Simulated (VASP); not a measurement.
Crystal: Ga2AsP.

```
P Ga As
1.0
     3.93133    0.00000    0.00000
     0.00000    3.93133    0.00000
     0.00000    0.00000    5.55318
P Ga As
1 2 1
Direct
  0.00000 0.00000 0.00000
  0.00000 0.50000 0.75853
  0.50000 0.00000 0.24147
  0.50000 0.50000 0.50000
```

Base run:

* Program: VASP 6.6.1
* Functional: PBE
* Potentials or basis: VASP PAW PBE potentials, release 64 (P, Ga_d, As)
* Cutoff: 500 eV
* k mesh: 4 × 4 × 4
* Occupations: gaussian, width 0.01 eV
* Spin: no spin polarisation

Its results: band gap on the k mesh 1.08 eV; pressure 2.8 GPa; largest force 0.068 eV/Å.

Question: After a change of settings the same cell gave: band gap on the k mesh 2.25 eV (least direct gap 2.84 eV); pressure 2.6 GPa; largest force 0.075 eV/Å. Which change was it?
A. functional from PBE to LDA; potentials or basis from VASP PAW PBE potentials, release 64 (P, Ga_d, As) to VASP PAW LDA potentials, release 64 (P, Ga_d, As)
B. k mesh from 4 × 4 × 4 to 2 × 2 × 2
C. k mesh from 4 × 4 × 4, through Γ to 4 × 4 × 4, shifted
D. functional from PBE to r2SCAN; cutoff from 500 eV to 550 eV

Answer: C.

Caveats: a shifted mesh leaves out Γ, where band edges can lie (at least some runs).

Time and hardware: 9 timed runs behind this (inputs of 4 atoms) took 15 s to 19 min of wall time each (median 32 s), on one MPI rank of Intel Xeon Platinum 8259CL (Skylake/Cascade Lake). Of these: LDA single point, 26 s; r2SCAN single point, 2 min. The times give a sense of scale, and aren't a controlled comparison. The hosts were shared with other jobs, which can slow a run.
